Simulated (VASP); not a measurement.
A run of VASP 6.6.1 is set up as follows.

File INCAR:

```
  ALGO = Normal
  EDIFF = 1E-7
  ENCUT = 520
  GGA = CA
  ISIF = 2
  ISMEAR = -1
  LASPH = T
  LCHARG = F
  LREAL = F
  LWAVE = F
  NBANDS = 25
  NELM = 80
  PREC = Accurate
  SIGMA = 0.1
```

The input KPOINTS:

```
k-points
0
Gamma
  10 10 16
```

POSCAR

```
Cr
1.0
    4.0377060017      0.0000000000      0.0000000000
   -2.0188530008      3.4967559705      0.0000000000
    0.0000000000      0.0000000000      2.1689121856
Cr
3
Direct
    1.0000000000      0.0000000000      0.0000000000
    0.3333333333      0.6666666667      0.5000000000
    0.6666666667      0.3333333333      0.5000000000
```

Potentials or basis: VASP PAW LDA potentials, release 64 (Cr_pv).

Run with:

```console
$ cat potpaw_LDA.64/Cr_pv/POTCAR > POTCAR
$ mpirun -np 1 vasp_std > vasp.out
```

Task: Predict the band gap on the k mesh.

Result: Zero (bands 18 and 19 overlap by 1.32 eV).

Task: What does it give for the pressure?

Result: 27.9 GPa.

Stress tensor (GPa, compression positive):
```
26.63  0.00  0.00
 0.00 26.63  0.00
 0.00  0.00 30.47
```

Caveat: the cell stands under pressure; the run has no spin polarisation. Spin polarisation is off, so any magnetic state and its effect on volume and gap are missing.

Time and hardware: the LDA single point behind this (3 atoms in its input) took 1.8 min on one MPI rank of AMD EPYC 7R43 (Zen 3). The host was shared, so the time is rough.
